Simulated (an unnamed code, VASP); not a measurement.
**Two plane-wave programs on As8Pb**

```
CELL_PARAMETERS angstrom
7.19914 0.00000 0.00000
-3.59957 6.23464 0.00000
0.00000 0.00000 5.24048
ATOMIC_POSITIONS crystal
As 0.82383 0.64767 0.11377
As 0.82383 0.17617 0.11377
As 0.33333 0.66667 0.19526
As 0.35233 0.17617 0.11377
As 0.64767 0.82383 0.88623
As 0.66667 0.33333 0.80474
As 0.17617 0.82383 0.88623
As 0.17617 0.35233 0.88623
Pb 0.00000 0.00000 0.50000
```

Alike in both runs: functional PBE; dispersion D3(BJ); k mesh 3 × 3 × 4; occupations gaussian, width 0.1 eV; no spin polarisation.

The unnamed code relaxed the structure, and its values are those at the end. VASP's run is a single point on that final structure, the one shown.

|  | VASP | unnamed code |
| --- | --- | --- |
| version | VASP 6.6.1 | unnamed code |
| potentials or method | VASP PAW PBE potentials, release 64 (As, Pb_d) | scalar-relativistic, plane waves, PAW |
| plane-wave cutoff (eV) | 520 | 420 |
| valence electrons in the cell | 54 | 134 |

The unnamed code gave:

```
gap on the k mesh at the Fermi level (eV) : none
pressure (GPa)                            : 0.2
rms of the force components (eV/Å)        : 0.022
```

Task: Which values does VASP return?

Result: gap on the k mesh at the Fermi level (eV): none; pressure (GPa): 0.4; rms of the force components (eV/Å): 0.049.

A gap of «none» marks a metal or a gap that the smearing closes. VASP's potentials hold 54 valence electrons a cell and the unnamed code's 134, so a difference there can come from the potentials and not from the codes.

Spin-orbit coupling is off throughout.

Time and hardware:

|  | unnamed code | VASP |
| --- | --- | --- |
| wall time | 93 s | not given |
| run on | 1 thread | 1 core |
| processor | Arm Neoverse V2 | Intel Xeon 6975P-C (Granite Rapids) |
| launch command | `dft run input.yaml --threads 1 --pin off --max-ram 2560MiB --backend cpu --events-out ev --progress --plain --runs-dir out` | `mpirun -np 1 vasp_std > vasp.out` |

Each time is that of a single run on a shared host, so it is rough. The unnamed code's time covers its whole relaxation, of 8 steps. The unnamed code was a development build. These times show the scale of the cost.
